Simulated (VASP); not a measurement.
# GaGe3 (Pm-3m) in VASP: further runs

The runs below take GaGe3 through single point, relaxation of cell and atoms, with PBE.

Program: VASP 6.6.1. These are calculated values, not measurements. Logs are shortened: lines on timing, memory, paths and dates and some standing lists are left out, and cuts for length are marked.

## Step 1: The cell of the first run

It takes space group Pm-3m (No. 221, cubic). Conventional cell: a = 5.042 Å, b = 5.042 Å, c = 5.042 Å, α = 90.00°, β = 90.00°, γ = 90.00°. Within 3.3 Å of Ga (site symmetry m-3m) lie 6 Ge at 2.52 Å. Within 3.3 Å of Ge (site symmetry 4/mmm) lie 2 Ga at 2.52 Å.

## Step 2: Single point, PBE

The input, INCAR:

```
SYSTEM = GaGe3
ALGO = Normal
EDIFF = 1E-6
ENCUT = 500
GGA = PE
GGA_COMPAT = .False.
ISIF = 2
ISMEAR = 0
LASPH = .True.
LCHARG = .False.
LREAL = .False.
LWAVE = .False.
NBANDS = 36
NELM = 120
PREC = Accurate
SIGMA = 0.1
```

The input, KPOINTS:

```
k-points
0
Gamma
  5 5 5
  0 0 0
```

The input, POSCAR:

```
GaGe3
1.0
    5.0419598344      0.0000000000      0.0000000000
    0.0000000000      5.0419598344      0.0000000000
    0.0000000000      0.0000000000      5.0419598344
Ga Ge
1 3
Direct
    0.0000000000      0.0000000000      0.0000000000
    0.5000000000      0.0000000000      0.0000000000
    0.0000000000      0.0000000000      0.5000000000
    0.0000000000      0.5000000000      0.0000000000
```

Potentials or basis: VASP PAW PBE potentials, release 64 (Ga_d, Ge_d).

Command:

```sh
> cat potpaw_PBE.64/Ga_d/POTCAR potpaw_PBE.64/Ge_d/POTCAR > POTCAR
> mpirun -np 1 vasp_std > vasp.out
```

OUTCAR:

```text
SYSTEM = GaGe3
   EDIFF = 1E-6
   ENCUT = 500
   GGA = PE
   ISIF = 2
   ISMEAR = 0
   LASPH = .True.
   LREAL = .False.
   NELM = 120
   PREC = Accurate

 ion  position               nearest neighbor table
   1  0.000  0.000  0.000-   2 2.52   3 2.52   4 2.52   3 2.52   4 2.52   2 2.52
   2  0.500  0.000  0.000-   1 2.52   1 2.52
   3  0.000  0.000  0.500-   1 2.52   1 2.52
   4  0.000  0.500  0.000-   1 2.52   1 2.52

  LATTYP: Found a simple cubic cell.
 ALAT       =     5.0419598344

  Lattice vectors:

 A1 = (   5.0419598344,   0.0000000000,   0.0000000000)
 A2 = (   0.0000000000,   5.0419598344,   0.0000000000)
 A3 = (   0.0000000000,   0.0000000000,   5.0419598344)

Analysis of symmetry for initial positions (statically):
=====================================================================
 Subroutine PRICEL returns:
 Original cell was already a primitive cell.

 Routine SETGRP: Setting up the symmetry group for a
 simple cubic supercell.

 Subroutine GETGRP returns: Found 48 space group operations
 (whereof 48 operations were pure point group operations)
 out of a pool of 48 trial point group operations.

The static configuration has the point symmetry O_h .

Analysis of symmetry for dynamics (positions and initial velocities):
=====================================================================
 Subroutine PRICEL returns:
 Original cell was already a primitive cell.

 Routine SETGRP: Setting up the symmetry group for a
 simple cubic supercell.

 Subroutine GETGRP returns: Found 48 space group operations
 (whereof 48 operations were pure point group operations)
 out of a pool of 48 trial point group operations.

The dynamic configuration has the point symmetry O_h .

 Subroutine INISYM returns: Found 48 space group operations
 (whereof 48 operations are pure point group operations),
 and found     1 'primitive' translations

----------------------------------------------------------------------------------------

                                     Primitive cell

  volume of cell :     128.1735

  direct lattice vectors                    reciprocal lattice vectors
     5.041959834  0.000000000  0.000000000     0.198335574  0.000000000  0.000000000
     0.000000000  5.041959834  0.000000000     0.000000000  0.198335574  0.000000000
     0.000000000  0.000000000  5.041959834     0.000000000  0.000000000  0.198335574

  length of vectors
     5.041959834  5.041959834  5.041959834     0.198335574  0.198335574  0.198335574

  position of ions in fractional coordinates (direct lattice)
     0.000000000  0.000000000  0.000000000
     0.500000000  0.000000000  0.000000000
     0.000000000  0.000000000  0.500000000
     0.000000000  0.500000000  0.000000000

  ion indices of the primitive-cell ions
   primitive index   ion index
                 1           1
                 2           2
                 3           3
                 4           4

----------------------------------------------------------------------------------------

 KPOINTS: k-points

Automatic generation of k-mesh.
 Grid dimensions read from file:
 generate k-points for:    5    5    5

 Generating k-lattice:

  Cartesian coordinates                     Fractional coordinates (reciprocal lattice)
     0.039667115  0.000000000  0.000000000     0.200000000  0.000000000  0.000000000
     0.000000000  0.039667115  0.000000000     0.000000000  0.200000000  0.000000000
     0.000000000  0.000000000  0.039667115     0.000000000  0.000000000  0.200000000

  Length of vectors
     0.039667115  0.039667115  0.039667115

  Shift w.r.t. Gamma in fractional coordinates (k-lattice)
     0.000000000  0.000000000  0.000000000

 Subroutine IBZKPT returns following result:
 ===========================================

 Found     10 irreducible k-points:

 Following reciprocal coordinates:
            Coordinates               Weight
  0.000000  0.000000  0.000000      1.000000
  0.200000  0.000000  0.000000      6.000000
  0.400000  0.000000  0.000000      6.000000
  0.200000  0.200000  0.000000     12.000000
  0.400000  0.200000  0.000000     24.000000
  0.400000  0.400000  0.000000     12.000000
  0.200000  0.200000  0.200000      8.000000
  0.400000  0.200000  0.200000     24.000000
  0.400000  0.400000  0.200000     24.000000
  0.400000  0.400000  0.400000      8.000000
   k-points           NKPTS =     10   k-points in BZ     NKDIM =     10   number of bands    NBANDS=     36
   number of dos      NEDOS =    301   number of ions     NIONS =      4
   total plane-waves  NPLWV =  64000
   dimension x,y,z NGX =    40 NGY =   40 NGZ =   40
   dimension x,y,z NGXF=    80 NGYF=   80 NGZF=   80
   ions per type =               1   3
   NGX,Y,Z   is equivalent  to a cutoff of  13.19, 13.19, 13.19 a.u.
   NGXF,Y,Z  is equivalent  to a cutoff of  26.38, 26.38, 26.38 a.u.
 SYSTEM =  GaGe3
   PREC   = accura    normal or accurate (medium, high low for compatibility)
   ISTART =      0    job   : 0-new  1-cont  2-samecut
   ICHARG =      2    charge: 1-file 2-atom 10-const
   ISPIN  =      1    spin polarized calculation?
   LNONCOLLINEAR =      F non collinear calculations
   LSORBIT =      F    spin-orbit coupling
   LASPH  =      T    aspherical Exc in radial PAW
   ENCUT  =  500.0 eV  36.75 Ry    6.06 a.u.   9.19  9.19  9.19*2*pi/ulx,y,z
   NELM   =    120;   NELMIN=  2; NELMDL= -5     # of ELM steps
   EDIFF  = 0.1E-05   stopping-criterion for ELM
   LREAL  =      F    real-space projection
   EDIFFG = 0.1E-04   stopping-criterion for IOM
   NSW    =      0    number of steps for IOM
   IBRION =     -1    ionic relax: 0-MD 1-quasi-New 2-CG
   NFREE  =      0    steps in history (QN), initial steepest desc. (CG)
   ISIF   =      2    stress and relaxation
   ISYM   =      2    0-nonsym 1-usesym 2-fastsym
   POTIM  = 0.5000    time-step for ionic-motion
   TEBEG  =    0.0;   TEEND  =   0.0 temperature during run
   PSTRESS=    0.0 pullay stress
   NELECT =      55.0000    total number of electrons
   NUPDOWN=      -1.0000    fix difference up-down
   EMIN   =  10.00;   EMAX   =-10.00  energy-range for DOS
   EFERMI =   0.00;   METHOD = LEGACY
   ISMEAR =     0;   SIGMA  =   0.10  broadening in eV -4-tet -1-fermi 0-gaus
   EFERMI_NEDOS =   21; number of points for ismear=-14 and -15
   IALGO  =     38    algorithm
   IMIX   =      4    mixing-type and parameters
     AMIX     =   0.40;   BMIX     =  1.00
     AMIX_MAG =   1.60;   BMIX_MAG =  1.00
  volume/ion in A,a.u.               =      32.04       216.24
  Fermi-wavevector in a.u.,A,eV,Ry     =   1.234799  2.333432 20.745199  1.524729
  Thomas-Fermi vector in A             =   2.369475
   LORBIT       =      0    0 simple, 1 ext, 2 COOP (PROOUT), +10 PAW based schemes
   GGA     = PE    functional components
   LHFCALC =     F    Hartree Fock is set to
   AEXX    =    0.0000 exact exchange contribution
   IVDW    =     0    specifies the selected vdW correction
   LEPSILON=     F    determine dielectric tensor
   LRPA    =     F    only Hartree local field effects (RPA)
 non-spin polarized calculation
 Gauss-broadening in eV      SIGMA  =   0.10
  energy-cutoff  :      500.00
  volume of cell :      128.17
 maximum number of plane-waves:      3271
 NGX is ok and might be reduce to    40

 number of electron      54.9999989 magnetization

 Free energy of the ion-electron system (eV)
  ---------------------------------------------------
  ext. energy  EPLUGINS =         0.00000000
  ---------------------------------------------------
  free energy    TOTEN  =       -12.91943900 eV

  energy without entropy =      -12.90422639  energy(sigma->0) =      -12.91183270

 E-fermi :   2.2131     XC(G=0):  -8.2987

 val. band max:        1.9910655555   @ k =   0.2000   0.2000   0.2000
 cond. band min:       2.2170699009   @ k =   0.4000   0.4000   0.0000
 fundamental gap:      0.2260043455
 Fermi energy:         2.2130820419

 k-point     1 :       0.0000    0.0000    0.0000
  band No.  band energies     occupation
      1     -22.8466      2.00000
      2     -22.8466      2.00000
      3     -22.8426      2.00000
      4     -22.8426      2.00000
      5     -22.8426      2.00000
      6     -22.8337      2.00000
[... 28 lines left out ...]
     35       8.0350      0.00000
     36       8.0350      0.00000

 k-point     2 :       0.2000    0.0000    0.0000
  band No.  band energies     occupation
      1     -22.8465      2.00000
      2     -22.8455      2.00000
      3     -22.8425      2.00000
      4     -22.8425      2.00000
      5     -22.8425      2.00000
      6     -22.8348      2.00000
[... 28 lines left out ...]
     35       8.1714      0.00000
     36       8.8666      0.00000

 k-point     3 :       0.4000    0.0000    0.0000
  band No.  band energies     occupation
      1     -22.8465      2.00000
      2     -22.8430      2.00000
      3     -22.8424      2.00000
      4     -22.8424      2.00000
      5     -22.8422      2.00000
      6     -22.8372      2.00000
[... 28 lines left out ...]
     35       8.4216      0.00000
     36       8.4520      0.00000

 k-point     4 :       0.2000    0.2000    0.0000
  band No.  band energies     occupation
      1     -22.8459      2.00000
      2     -22.8452      2.00000
      3     -22.8433      2.00000
      4     -22.8424      2.00000
      5     -22.8416      2.00000
      6     -22.8358      2.00000
[... 28 lines left out ...]
     35       9.0346      0.00000
     36       9.1059      0.00000

 k-point     5 :       0.4000    0.2000    0.0000
  band No.  band energies     occupation
      1     -22.8457      2.00000
      2     -22.8437      2.00000
      3     -22.8432      2.00000
      4     -22.8424      2.00000
      5     -22.8409      2.00000
      6     -22.8382      2.00000
[... 28 lines left out ...]
     35       9.1515      0.00000
     36       9.3591      0.00000

 k-point     6 :       0.4000    0.4000    0.0000
  band No.  band energies     occupation
      1     -22.8444      2.00000
      2     -22.8441      2.00000
      3     -22.8433      2.00000
      4     -22.8423      2.00000
      5     -22.8404      2.00000
      6     -22.8401      2.00000
[... 28 lines left out ...]
     35       8.3367      0.00000
     36       8.6263      0.00000

 k-point     7 :       0.2000    0.2000    0.2000
  band No.  band energies     occupation
      1     -22.8452      2.00000
      2     -22.8452      2.00000
      3     -22.8440      2.00000
      4     -22.8415      2.00000
      5     -22.8415      2.00000
      6     -22.8368      2.00000
[... 28 lines left out ...]
     35       8.6037      0.00000
     36       8.9349      0.00000

 k-point     8 :       0.4000    0.2000    0.2000
  band No.  band energies     occupation
      1     -22.8453      2.00000
      2     -22.8447      2.00000
      3     -22.8434      2.00000
      4     -22.8415      2.00000
      5     -22.8407      2.00000
      6     -22.8391      2.00000
[... 28 lines left out ...]
     35       8.1753      0.00000
     36       8.8939      0.00000

 k-point     9 :       0.4000    0.4000    0.2000
  band No.  band energies     occupation
      1     -22.8456      2.00000
      2     -22.8441      2.00000
      3     -22.8434      2.00000
      4     -22.8412      2.00000
      5     -22.8411      2.00000
      6     -22.8401      2.00000
[... 28 lines left out ...]
     35       7.8091      0.00000
     36       8.8451      0.00000

 k-point    10 :       0.4000    0.4000    0.4000
  band No.  band energies     occupation
      1     -22.8467      2.00000
      2     -22.8437      2.00000
      3     -22.8437      2.00000
      4     -22.8425      2.00000
      5     -22.8401      2.00000
      6     -22.8401      2.00000
[... 28 lines left out ...]
     35       7.8290      0.00000
     36       7.8290      0.00000

------------------------ aborting loop because EDIFF is reached ----------------------------------------

  FORCE on cell =-STRESS in cart. coord.  units (eV):
  Direction    XX          YY          ZZ          XY          YZ          ZX
  --------------------------------------------------------------------------------------
  -------------------------------------------------------------------------------------
  Total       -0.0149461     -0.0149461     -0.0149461      0.0000000      0.0000000     -0.0000000
  in kB       -0.1868272     -0.1868272     -0.1868272      0.0000000      0.0000000     -0.0000000
  external PRESSURE =      -0.1868272 kB  Pullay stress =       0.0000000 kB

 VOLUME and BASIS-vectors are now :
 -----------------------------------------------------------------------------
  energy-cutoff  :      500.00
  volume of cell :      128.17
      direct lattice vectors                 reciprocal lattice vectors
     5.041959834  0.000000000  0.000000000     0.198335574  0.000000000  0.000000000
     0.000000000  5.041959834  0.000000000     0.000000000  0.198335574  0.000000000
     0.000000000  0.000000000  5.041959834     0.000000000  0.000000000  0.198335574

 POSITION                                       TOTAL-FORCE (eV/Angst)
 -----------------------------------------------------------------------------------
      0.00000      0.00000      0.00000         0.000000      0.000000      0.000000
      2.52098      0.00000      0.00000         0.000000      0.000000      0.000000
      0.00000      0.00000      2.52098         0.000000      0.000000      0.000000
      0.00000      2.52098      0.00000         0.000000      0.000000      0.000000
 -----------------------------------------------------------------------------------
    total drift:                               -0.000000     -0.000000     -0.000000

  FREE ENERGIE OF THE ION-ELECTRON SYSTEM (eV)
  ---------------------------------------------------
  free  energy   TOTEN  =       -12.9194390020 eV

  energy  without entropy=      -12.9042263903  energy(sigma->0) =      -12.91183270
```

It took 41 s on 1 thread of Intel Xeon 8481C, shared host; peak memory 0.24 GiB.

Results:

```yaml
Free_energy: -12.9194 eV
Pressure: 0.0 GPa
Band_gap_on_the_k_mesh: zero (an odd number of electrons rules out a gap without spin polarisation)
```

Levels at points of the mesh, in eV from the Fermi level:
```csv
k point,band 23,band 24,band 25,band 26,band 27,band 28,band 29,band 30,band 31,band 32
"(0.00, 0.00, 0.00)",-6.84,-3.83,-3.83,-3.83,-1.71,1.42,1.42,1.42,1.92,1.92
```

Caveat: an odd number of electrons without spin polarisation forces a metal; a magnetic or distorted state may lie lower.

## Step 3: Relaxation of cell and atoms, PBE

This run uses another cell than the first one, of 19.46 Å³/atom.

The input, INCAR:

```
PREC = Accurate
ENCUT = 500
EDIFF = 1E-7
ISMEAR = 0
SIGMA = 0.1
LREAL = F
LASPH = T
NELM = 120
ALGO = Normal
ISIF = 3
LWAVE = F
LCHARG = F
GGA = PE
IBRION = 2
NSW = 80
EDIFFG = -0.02
GGA_COMPAT = F
NELMIN = 4
```

The input, KPOINTS:

```
Automatic mesh
0
Gamma
  5 5 5
```

The input, POSCAR:

```
GaGe3
1.0
    4.2700000000      0.0000000000      0.0000000000
    0.0000000000      4.2700000000      0.0000000000
    0.0000000000      0.0000000000      4.2700000000
Ga Ge
1 3
Direct
    0.0000000000      0.0000000000      0.0000000000
    0.0000000000      0.5000000000      0.5000000000
    0.5000000000      0.0000000000      0.5000000000
    0.5000000000      0.5000000000      0.0000000000
```

Potentials or basis: VASP PAW PBE potentials, release 64 (Ga_d, Ge_d).

Command:

```sh
> cat potpaw_PBE.64/Ga_d/POTCAR potpaw_PBE.64/Ge_d/POTCAR > POTCAR
> mpirun -np 1 vasp_std > vasp.out
```

Run time: 25 s. Hardware: 1 thread of Intel Xeon 8481C, shared host; peak memory 0.19 GiB.

It converged, with:

```yaml
Free_energy: -15.4771 eV
Relaxed_volume: 19.37 Å³/atom
Relaxed_cell: a = 4.263 Å, b = 4.263 Å, c = 4.263 Å, α = 90.00°, β = 90.00°, γ = 90.00°
Space_group_after_relaxing_to_0.1_Å: Pm-3m (No. 221)
Energy_gained_by_relaxing: 0.1 meV/atom
Ionic_steps: 2
Pressure_after_relaxing: 0.0 GPa
Band_gap_on_the_k_mesh: zero (an odd number of electrons rules out a gap without spin polarisation)
```

The path:
```tsv
step	energy change (eV)	largest force (eV/Å)	pressure (GPa)	volume (Å³)
1	0.0000	0.0000	-0.28	77.85
2	-0.0003	0.0000	0.03	77.48
```

Final structure:
```
CELL_PARAMETERS angstrom
4.26309 0.00000 0.00000
0.00000 4.26309 0.00000
0.00000 0.00000 4.26309
ATOMIC_POSITIONS crystal
Ga 0.00000 0.00000 0.00000
Ge 0.00000 0.50000 0.50000
Ge 0.50000 0.00000 0.50000
Ge 0.50000 0.50000 0.00000
```

Levels at points of the mesh, in eV from the Fermi level:
```
           k point  band 23  band 24  band 25  band 26  band 27  band 28  band 29  band 30  band 31  band 32
(0.00, 0.00, 0.00)    -5.37    -3.63    -3.63    -3.63    -3.09     2.81     2.81     2.81     3.77     3.77
```

Caveat: an odd number of electrons without spin polarisation forces a metal; a magnetic or distorted state may lie lower.

The gap in the log of VASP goes by the Fermi energy; the results here count the filled bands.